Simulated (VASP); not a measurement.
TePb:

```
Te Pb
1.0
     0.00000    3.22705    3.22705
     3.22705    0.00000    3.22705
     3.22705    3.22705    0.00000
Te Pb
1 1
Direct
  0.50000 0.50000 0.50000
  0.00000 0.00000 0.00000
```

```yaml
Program: VASP 6.6.1
Task: relaxation of cell and atoms
Functional: LDA
Potentials_or_basis: VASP PAW LDA potentials, release 64 (Te, Pb_d)
Cutoff: 500 eV
k_mesh: 8 × 8 × 8
Occupations: gaussian, width 0.02 eV
Spin: no spin polarisation
```

At the start: pressure -1.5 GPa; volume 33.61 Å³/atom.

Q: How do energy, volume and symmetry change on relaxing?

A: Over 3 steps the energy falls by 5.2 meV/atom and the volume is 32.53 Å³/atom (-3.2 %); space group Fm-3m (No. 225, to 0.1 Å) before and after.

The path:
```csv
step,energy change (eV),largest force (eV/Å),pressure (GPa),volume (Å³)
1,0.0000,0.0000,-1.49,67.21
2,-0.0086,0.0000,0.65,64.22
3,-0.0103,0.0000,-0.01,65.05
```

Final structure:
```yaml
crystal:
  lattice:
    - [0.00000, 3.19213, 3.19213]
    - [3.19213, 0.00000, 3.19213]
    - [3.19213, 3.19213, 0.00000]
  atoms:
    - { symbol: Te, position: [0.50000, 0.50000, 0.50000] }
    - { symbol: Pb, position: [0.00000, 0.00000, 0.00000] }
```

Cost: the LDA cell relaxation behind this (2 atoms in its input) took 71 s of wall time on one MPI rank of Intel Xeon 8481C. The command was `mpirun -np 1 vasp_std > vasp.out`. The host was shared with other jobs, which can slow a run.
